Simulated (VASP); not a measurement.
# Cs (I4/mmm) in VASP: settings compared

Cs is run at these levels: BLYP, r2SCAN, LDA, PBE, PBEsol; tasks: single point, relaxation of cell and atoms.

Everything below comes from runs of VASP 6.6.1. Logs are shortened: lines on timing, memory, paths and dates and some standing lists are left out, and cuts for length are marked.

### Step 1. The cell of the first run

Symmetry: I4/mmm, No. 139, tetragonal system. The conventional cell has a = 5.500 Å, b = 5.500 Å, c = 8.194 Å, α = 90.00°, β = 90.00°, γ = 90.00°.

### Step 2. Single point, BLYP

Input file INCAR:

```
SYSTEM = Cs
PREC     = Accurate       ! precision mode
ENCUT    = 520            ! plane-wave cutoff, eV
EDIFF    = 1E-6           ! SCF threshold, eV
ISMEAR   = -1             ! smearing method
SIGMA    = 0.05           ! smearing width, eV
LREAL    = .FALSE.        ! projectors in reciprocal space
LASPH    = .TRUE.         ! aspherical terms in the spheres
NELM     = 100            ! most SCF steps
ALGO     = Normal         ! electronic algorithm
ISIF     = 2              ! what is computed and relaxed
LWAVE    = .FALSE.        ! write WAVECAR
LCHARG   = .TRUE.         ! write CHGCAR
GGA      = B5             ! functional
ALDAX    = 1.0          
AGGAX    = 1.0          
AGGAC    = 1.0          
ALDAC    = 0.0          
LELF     = .TRUE.         ! ELF
LVHAR    = .TRUE.       
NBANDS   = 10             ! bands
```

Input file KPOINTS:

```
regular mesh
0
G
  7 7 7
  0 0 0
```

Input file POSCAR:

```
Cs
1.0
   -2.7500754600      2.7500754600      4.0972389800
    2.7500754600     -2.7500754600      4.0972389800
    2.7500754600      2.7500754600     -4.0972389800
Cs
1
Direct
    0.0000000000      0.0000000000      0.0000000000
```

Potentials or basis: VASP PAW PBE potentials, release 64 (Cs_sv).

The run is started by

```
$ cat potpaw_PBE.64/Cs_sv/POTCAR > POTCAR
$ mpirun -np 1 vasp_std > vasp.out
```

OUTCAR:

```text
SYSTEM = Cs
   PREC = Accurate
   ENCUT = 520
   EDIFF = 1E-6
   ISMEAR = -1
   LREAL = .FALSE.
   LASPH = .TRUE.
   NELM = 100
   ISIF = 2
   GGA = B5

 ion  position               nearest neighbor table
   1  0.000  0.000  0.000-

  LATTYP: Found a body centered tetragonal cell.
 ALAT       =     5.5001509200
 C/A-ratio  =     1.4898642018

  Lattice vectors:

 A1 = (  -2.7500754600,   2.7500754600,   4.0972389800)
 A2 = (   2.7500754600,  -2.7500754600,   4.0972389800)
 A3 = (   2.7500754600,   2.7500754600,  -4.0972389800)

Analysis of symmetry for initial positions (statically):
=====================================================================
 Subroutine PRICEL returns:
 Original cell was already a primitive cell.

 Routine SETGRP: Setting up the symmetry group for a
 body centered tetragonal supercell.

 Subroutine GETGRP returns: Found 16 space group operations
 (whereof 16 operations were pure point group operations)
 out of a pool of 16 trial point group operations.

The static configuration has the point symmetry D_4h.

Analysis of symmetry for dynamics (positions and initial velocities):
=====================================================================
 Subroutine PRICEL returns:
 Original cell was already a primitive cell.

 Routine SETGRP: Setting up the symmetry group for a
 body centered tetragonal supercell.

 Subroutine GETGRP returns: Found 16 space group operations
 (whereof 16 operations were pure point group operations)
 out of a pool of 16 trial point group operations.

The dynamic configuration has the point symmetry D_4h.

 Subroutine INISYM returns: Found 16 space group operations
 (whereof 16 operations are pure point group operations),
 and found     1 'primitive' translations

----------------------------------------------------------------------------------------

                                     Primitive cell

  volume of cell :     123.9483

  direct lattice vectors                    reciprocal lattice vectors
    -2.750075460  2.750075460  4.097238980     0.000000000  0.181813193  0.122033399
     2.750075460 -2.750075460  4.097238980     0.181813193  0.000000000  0.122033399
     2.750075460  2.750075460 -4.097238980     0.181813193  0.181813193  0.000000000

  length of vectors
     5.649176695  5.649176695  5.649176695     0.218970746  0.218970746  0.257122683

  position of ions in fractional coordinates (direct lattice)
     0.000000000  0.000000000  0.000000000

  ion indices of the primitive-cell ions
   primitive index   ion index
                 1           1

----------------------------------------------------------------------------------------

 KPOINTS: regular mesh

Automatic generation of k-mesh.
 Grid dimensions read from file:
 generate k-points for:    7    7    7

 Generating k-lattice:

  Cartesian coordinates                     Fractional coordinates (reciprocal lattice)
     0.000000000  0.025973313  0.017433343     0.142857143  0.000000000  0.000000000
     0.025973313  0.000000000  0.017433343     0.000000000  0.142857143  0.000000000
     0.025973313  0.025973313  0.000000000     0.000000000  0.000000000  0.142857143

  Length of vectors
     0.031281535  0.031281535  0.036731812

  Shift w.r.t. Gamma in fractional coordinates (k-lattice)
     0.000000000  0.000000000  0.000000000

 Subroutine IBZKPT returns following result:
 ===========================================

 Found     40 irreducible k-points:

 Following reciprocal coordinates:
            Coordinates               Weight
  0.000000  0.000000  0.000000      1.000000
  0.142857 -0.000000  0.000000      8.000000
  0.285714 -0.000000  0.000000      8.000000
  0.428571 -0.000000  0.000000      8.000000
  0.142857  0.142857  0.000000      8.000000
  0.285714  0.142857  0.000000     16.000000
[... 16 lines left out ...]
 -0.142857  0.285714  0.142857      8.000000
 -0.428571  0.428571  0.142857      8.000000
 [... further k-points ...]
   k-points           NKPTS =     40   k-points in BZ     NKDIM =     40   number of bands    NBANDS=     10
   number of dos      NEDOS =    301   number of ions     NIONS =      1
   total plane-waves  NPLWV =  74088
   dimension x,y,z NGX =    42 NGY =   42 NGZ =   42
   dimension x,y,z NGXF=    84 NGYF=   84 NGZF=   84
   ions per type =               1
   NGX,Y,Z   is equivalent  to a cutoff of  12.36, 12.36, 12.36 a.u.
   NGXF,Y,Z  is equivalent  to a cutoff of  24.72, 24.72, 24.72 a.u.
 SYSTEM =  Cs
   PREC   = accura    normal or accurate (medium, high low for compatibility)
   ISTART =      0    job   : 0-new  1-cont  2-samecut
   ICHARG =      2    charge: 1-file 2-atom 10-const
   ISPIN  =      1    spin polarized calculation?
   LNONCOLLINEAR =      F non collinear calculations
   LSORBIT =      F    spin-orbit coupling
   LASPH  =      T    aspherical Exc in radial PAW
   ENCUT  =  520.0 eV  38.22 Ry    6.18 a.u.  10.50 10.50 10.50*2*pi/ulx,y,z
   NELM   =    100;   NELMIN=  2; NELMDL= -5     # of ELM steps
   EDIFF  = 0.1E-05   stopping-criterion for ELM
   LREAL  =      F    real-space projection
   EDIFFG = 0.1E-04   stopping-criterion for IOM
   NSW    =      0    number of steps for IOM
   IBRION =     -1    ionic relax: 0-MD 1-quasi-New 2-CG
   NFREE  =      0    steps in history (QN), initial steepest desc. (CG)
   ISIF   =      2    stress and relaxation
   ISYM   =      2    0-nonsym 1-usesym 2-fastsym
   POTIM  = 0.5000    time-step for ionic-motion
   TEBEG  =    0.0;   TEEND  =   0.0 temperature during run
   PSTRESS=    0.0 pullay stress
   NELECT =       9.0000    total number of electrons
   NUPDOWN=      -1.0000    fix difference up-down
   EMIN   =  10.00;   EMAX   =-10.00  energy-range for DOS
   EFERMI =   0.00;   METHOD = LEGACY
   ISMEAR =    -1;   SIGMA  =   0.05  broadening in eV -4-tet -1-fermi 0-gaus
   EFERMI_NEDOS =   21; number of points for ismear=-14 and -15
   IALGO  =     38    algorithm
   IMIX   =      4    mixing-type and parameters
     AMIX     =   0.40;   BMIX     =  1.00
     AMIX_MAG =   1.60;   BMIX_MAG =  1.00
  volume/ion in A,a.u.               =     123.95       836.44
  Fermi-wavevector in a.u.,A,eV,Ry     =   0.682981  1.290648  6.346621  0.466463
  Thomas-Fermi vector in A             =   1.762213
   LORBIT       =      0    0 simple, 1 ext, 2 COOP (PROOUT), +10 PAW based schemes
   GGA     = B5    functional components
   LHFCALC =     F    Hartree Fock is set to
   AEXX    =    0.0000 exact exchange contribution
   IVDW    =     0    specifies the selected vdW correction
   LEPSILON=     F    determine dielectric tensor
   LRPA    =     F    only Hartree local field effects (RPA)
 non-spin polarized calculation
  energy-cutoff  :      520.00
  volume of cell :      123.95
 maximum number of plane-waves:      3360
 NGX is ok and might be reduce to    42

 number of electron       9.0000001 magnetization

 Free energy of the ion-electron system (eV)
  ---------------------------------------------------
  ext. energy  EPLUGINS =         0.00000000
  ---------------------------------------------------
  free energy    TOTEN  =        -0.53282629 eV

  energy without entropy =       -0.52445951  energy(sigma->0) =       -0.52864290

 E-fermi :   0.7341     XC(G=0):  -4.8055

 val. band max:        0.6671897320   @ k =  -0.4286   0.2857   0.0000
 cond. band min:       0.7970172143   @ k =  -0.4286  -0.4286   0.4286
 fundamental gap:      0.1298274823
 Fermi energy:         0.7341456486

 k-point     1 :       0.0000    0.0000    0.0000
  band No.  band energies     occupation
      1     -23.2855      2.00000
      2     -10.0830      2.00000
      3     -10.0816      2.00000
      4     -10.0816      2.00000
      5      -0.8864      2.00000
      6       2.8173      0.00000
      7       2.9836      0.00000
      8       2.9836      0.00000
      9       3.6990      0.00000
     10       4.0022      0.00000

 k-point     2 :       0.1429   -0.0000    0.0000
  band No.  band energies     occupation
      1     -23.2847      2.00000
      2     -10.1024      2.00000
      3     -10.0861      2.00000
      4     -10.0836      2.00000
      5      -0.6885      2.00000
      6       2.6289      0.00000
      7       2.9456      0.00000
      8       3.0713      0.00000
      9       3.6277      0.00000
     10       3.8623      0.00000

 k-point     3 :       0.2857   -0.0000    0.0000
  band No.  band energies     occupation
      1     -23.2828      2.00000
      2     -10.1474      2.00000
      3     -10.0940      2.00000
      4     -10.0882      2.00000
      5      -0.1526      2.00000
      6       2.1222      0.00000
      7       2.8790      0.00000
      8       3.0835      0.00000
      9       3.8744      0.00000
     10       3.9378      0.00000

 k-point     4 :       0.4286   -0.0000    0.0000
  band No.  band energies     occupation
      1     -23.2814      2.00000
      2     -10.1828      2.00000
      3     -10.1003      2.00000
      4     -10.0918      2.00000
      5       0.4912      1.98462
      6       1.6621      0.00000
      7       2.7338      0.00000
      8       2.9468      0.00000
      9       4.4006      0.00000
     10       4.4558      0.00000
[... 222 lines left out ...]
 k-point    22 :      -0.2857    0.2857    0.1429
  band No.  band energies     occupation
      1     -23.2814      2.00000
      2     -10.1591      2.00000
      3     -10.1141      2.00000
      4     -10.0995      2.00000
      5       0.3399      1.99925
      6       1.9657      0.00000
      7       2.4015      0.00000
      8       3.3328      0.00000
      9       3.6117      0.00000
     10       4.5330      0.00000

 k-point    23 :      -0.1429    0.2857    0.1429
  band No.  band energies     occupation
      1     -23.2818      2.00000
      2     -10.1637      2.00000
      3     -10.1098      2.00000
      4     -10.0894      2.00000
      5       0.2585      1.99985
      6       1.9297      0.00000
      7       2.5408      0.00000
      8       3.1563      0.00000
      9       3.7827      0.00000
     10       4.5062      0.00000

 k-point    24 :      -0.4286    0.4286    0.1429
  band No.  band energies     occupation
      1     -23.2798      2.00000
      2     -10.1699      2.00000
      3     -10.1276      2.00000
      4     -10.1237      2.00000
      5       1.1663      0.00035
      6       1.7391      0.00000
      7       2.0647      0.00000
      8       3.2479      0.00000
      9       4.2199      0.00000
     10       4.3466      0.00000

 [... further k-points ...]

------------------------ aborting loop because EDIFF is reached ----------------------------------------

  FORCE on cell =-STRESS in cart. coord.  units (eV):
  Direction    XX          YY          ZZ          XY          YZ          ZX
  --------------------------------------------------------------------------------------
  -------------------------------------------------------------------------------------
  Total        0.0185692      0.0185692     -0.0299904      0.0000000      0.0000000     -0.0000000
  in kB        0.2400291      0.2400291     -0.3876606      0.0000000      0.0000000     -0.0000000
  external PRESSURE =       0.0307992 kB  Pullay stress =       0.0000000 kB

 VOLUME and BASIS-vectors are now :
 -----------------------------------------------------------------------------
  energy-cutoff  :      520.00
  volume of cell :      123.95
      direct lattice vectors                 reciprocal lattice vectors
    -2.750075460  2.750075460  4.097238980     0.000000000  0.181813193  0.122033399
     2.750075460 -2.750075460  4.097238980     0.181813193  0.000000000  0.122033399
     2.750075460  2.750075460 -4.097238980     0.181813193  0.181813193  0.000000000

 POSITION                                       TOTAL-FORCE (eV/Angst)
 -----------------------------------------------------------------------------------
      0.00000      0.00000      0.00000         0.000000     -0.000000     -0.000000
 -----------------------------------------------------------------------------------
    total drift:                               -0.000000      0.000000     -0.000000

  FREE ENERGIE OF THE ION-ELECTRON SYSTEM (eV)
  ---------------------------------------------------
  free  energy   TOTEN  =        -0.5328262905 eV

  energy  without entropy=       -0.5244595106  energy(sigma->0) =       -0.52864290
```

It took 49 s on 1 thread of Intel Xeon Platinum 8259CL at 2.50GHz (Skylake/Cascade Lake), shared host; peak memory 0.26 GiB.

What came out:

```
Free energy            : -0.5328 eV
Pressure               : 0.0 GPa
Band gap on the k mesh : zero (an odd number of electrons rules out a gap without spin polarisation)
```

Levels at points of the mesh, in eV from the Fermi level:
| k point | band 2 | band 3 | band 4 | band 5 | band 6 | band 7 | band 8 | band 9 |
| --- | --- | --- | --- | --- | --- | --- | --- | --- |
| (0.00, 0.00, 0.00) | -10.82 | -10.82 | -10.82 | -1.62 | 2.08 | 2.25 | 2.25 | 2.96 |

Caveat: the PAW data sets were made with another functional, which shifts forces and pressure a little; spin-orbit coupling is left out, which moves the levels of the heavy elements.

(Part 1 of 3 ends here.)

The gap in the log of VASP goes by the Fermi energy; the results here count the filled bands.